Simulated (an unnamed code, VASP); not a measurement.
**Mg: VASP beside the unnamed code**

```xyz
4
Lattice="3.1979 0.0000 0.0000 -1.5989 2.7694 0.0000 0.0000 0.0000 10.3872" Properties=species:S:1:pos:R:3 pbc="T T T"
Mg    1.5989    0.9231    7.7904
Mg    0.0000    0.0000    5.1936
Mg    0.0000    1.8463    2.5968
Mg    0.0000    0.0000    0.0000
```

Change from the starting cell: volume scaled by 1.02.

Alike in both runs: task single point; functional PBEsol; k mesh 10 × 10 × 3; occupations fermi-dirac, width 0.05 eV; no spin polarisation.

```csv
,VASP,unnamed code
version,VASP 6.6.1,unnamed code
potentials or method,"VASP PAW PBE potentials, release 64 (Mg), cutoff 520 eV","all-electron LAPW, scalar-relativistic"
```

```tsv
	VASP	unnamed code	unnamed code less VASP
gap on the k mesh at the Fermi level (eV)	none	none	-
pressure (GPa)	-0.6	-0.6	+0.03
traceless stress, the component that is largest in VASP (GPa)	0.62	0.62	+0.005
```

VASP's potentials were made for PBE, not for PBEsol. A gap of «none» marks a metal or a gap that the smearing closes. The unnamed code ran all-electron here, and VASP with PAW potentials.

Run times:

- unnamed code: 4.3 s of wall time on 2 threads of an Arm Neoverse N1, started by `dft run input.yaml --threads 2 --pin off --max-ram 8192MiB --backend cpu --events-out ev --progress --plain --runs-dir out`.

Each time is that of a single run on a host shared with other jobs, which can slow it. A run may also have computed things that aren't shown. The unnamed code was a development build.
